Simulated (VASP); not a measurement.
Write the native input for VASP 6.6.1 that does the following.

```yaml
Task: single point
Functional: LDA
Potentials_or_basis: VASP PAW LDA potentials, release 64 (Se)
Cutoff: 500 eV
k_mesh: 6 × 6 × 4
Occupations: methfessel-paxton, width 0.05 eV
Spin: no spin polarisation
Dipole_correction: no
Further_INCAR_settings: ALGO = Normal; EDIFF = 1e-06; NBANDS = 9
```

The structure of Se lies in POSCAR:

```
Se
1.0
    4.1055060000      0.0000000000      0.0000000000
    0.0000000000      4.1055060000      0.0000000000
    0.0000000000      0.0000000000      5.7975110000
Se
1
Direct
    0.5000000000      0.5000000000      0.0000000000
```

One way to write it, as run:

INCAR

```
SYSTEM = Se
  ALGO = Normal
  EDIFF = 1E-6
  ENCUT = 500
  GGA = CA
  GGA_COMPAT = .False.
  ISIF = 2
  ISMEAR = 1
  LASPH = .True.
  LCHARG = .False.
  LREAL = .False.
  LWAVE = .False.
  NBANDS = 9
  NELM = 120
  PREC = Accurate
  SIGMA = 0.05
```

KPOINTS

```
k-points
0
Gamma
  6 6 4
  0 0 0
```

Potentials or basis: VASP PAW LDA potentials, release 64 (Se).

Launch:

```console
$ cat potpaw_LDA.64/Se/POTCAR > POTCAR
$ mpirun -np 1 vasp_std > vasp.out
```

Results of the run:

```
Pressure               : -2.7 GPa
Band gap on the k mesh : zero (band 3 reaches -4.13 eV, above the bottom of band 4 at -4.53 eV)
```

Run time: 20 s on 1 thread of Intel Xeon 8259CL, on a shared host, peak memory 0.16 GiB.
